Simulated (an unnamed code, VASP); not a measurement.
## Two plane-wave programs on CdS

```
CELL_PARAMETERS angstrom
4.14064 0.00000 0.00000
-0.54217 4.43740 0.00000
-0.01866 -1.83208 4.94680
ATOMIC_POSITIONS crystal
Cd 0.68798 0.78376 0.75540
Cd 0.31492 0.72662 0.04587
S 0.94644 0.30740 0.78864
S 0.83631 0.89046 0.35415
```

Alike in both runs: task relaxation of cell and atoms; functional PBE; k mesh 4 × 4 × 4; occupations gaussian, width 0.1 eV; no spin polarisation.

|  | VASP | unnamed code |
| --- | --- | --- |
| version | VASP 6.6.1 | unnamed code |
| potentials or method | VASP PAW PBE potentials, release 64 (Cd, S) | scalar-relativistic, plane waves, PAW |
| plane-wave cutoff (eV) | 600 | 420 |
| valence electrons in the cell | 36 | 52 |

|  | VASP | unnamed code | unnamed code less VASP |
| --- | --- | --- | --- |
| gap on the k mesh at the Fermi level, each at its own relaxed structure (eV) | 1.09 | 1.11 | +0.017 |
| relaxed volume (Å³/atom) | 26.16 | 26.03 | -0.130 |
| relaxed length of the cell vector where the two differ most in proportion (Å) | 4.214 | 4.200 | -0.0139 |

VASP's potentials hold 36 valence electrons a cell and the unnamed code's 52, so a difference there can come from the potentials and not from the codes.

Noted on VASP's run: the volume moved by over 15 %.

Cost of the runs:

- unnamed code: 213 s of wall time on 1 thread of an Arm Neoverse V1, started by `dft run input.yaml --threads 1 --pin off --max-ram 2560MiB --backend cpu --events-out ev --progress --plain --runs-dir out`.

Each time is that of a single run on a shared host, so it is rough. The unnamed code's time covers its whole relaxation, of 20 steps. The unnamed code was a development build. These times show the scale of the cost.
